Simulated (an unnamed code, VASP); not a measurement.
**Lu in VASP and in the unnamed code**

The input INCAR:

```
SYSTEM = Lu
PREC = Accurate ; ENCUT = 520
EDIFF = 1E-6 ; ISMEAR = -1
SIGMA = 0.1 ; LREAL = .False.
LASPH = .True. ; NELM = 60
ALGO = Normal ; ISIF = 2
LWAVE = .False. ; LCHARG = .True.
GGA = CA ; LELF = .True.
LVHAR = .True. ; NBANDS = 32
```

KPOINTS

```
regular mesh
0
Gamma
  18 18 10
  0 0 0
```

POSCAR

```
Lu
1.0
    3.2412924845      0.0000000000      0.0000000000
   -1.6206462423      2.8070416327      0.0000000000
    0.0000000000      0.0000000000      5.0333031047
Lu
2
Direct
    0.3333333333      0.6666666667      0.2500000000
    0.6666666667      0.3333333333      0.7500000000
```

Input for the unnamed code:

```yaml
crystal:
  lattice:
    - [3.2412924845, 0.0, 0.0]
    - [-1.6206462423, 2.8070416327, 0.0]
    - [0.0, 0.0, 5.0333031047]
  atoms:
    - { symbol: Lu, position: [0.3333333333, 0.6666666667, 0.25] }
    - { symbol: Lu, position: [0.6666666667, 0.3333333333, 0.75] }
hamiltonian:
  xc: lda
  pseudopotentials:
    kind: paw
    paw:
      Lu: "pseudopotentials/Lu.paw"
basis:
  ecutwfc: 420
  fft_grid_basis: typed
kpoints:
  mp_grid: { grid: [18, 18, 10], shift: [0, 0, 0] }
magnetization:
  spin_polarized: false
scf:
  occupations: { method: fermi_dirac, width: 0.1 }
output:
  stress: true
```

Alike in both runs: task single point; functional LDA; k mesh 18 × 18 × 10; occupations fermi-dirac, width 0.1 eV; no spin polarisation.

|  | VASP | unnamed code |
| --- | --- | --- |
| version | VASP 6.6.1 | unnamed code |
| potentials or method | VASP PAW PBE potentials, release 64 (Lu) | plane waves (420 eV) with PAW, scalar-relativistic |
| plane-wave cutoff (eV) | 520 | 420 |
| valence electrons in the cell | 50 | 50 |

|  | VASP | unnamed code | unnamed code less VASP |
| --- | --- | --- | --- |
| pressure (GPa) | 8.9 | 8.5 | -0.40 |
| traceless stress, the component that is largest in VASP (GPa) | 0.67 | 0.58 | -0.087 |

VASP's potentials were made for PBE, not for LDA, and the unnamed code warns of the same on its side. LDA's correlation is that of Perdew and Zunger in VASP and of Perdew and Wang (1992) in the unnamed code.

Neither program's run includes spin-orbit coupling.
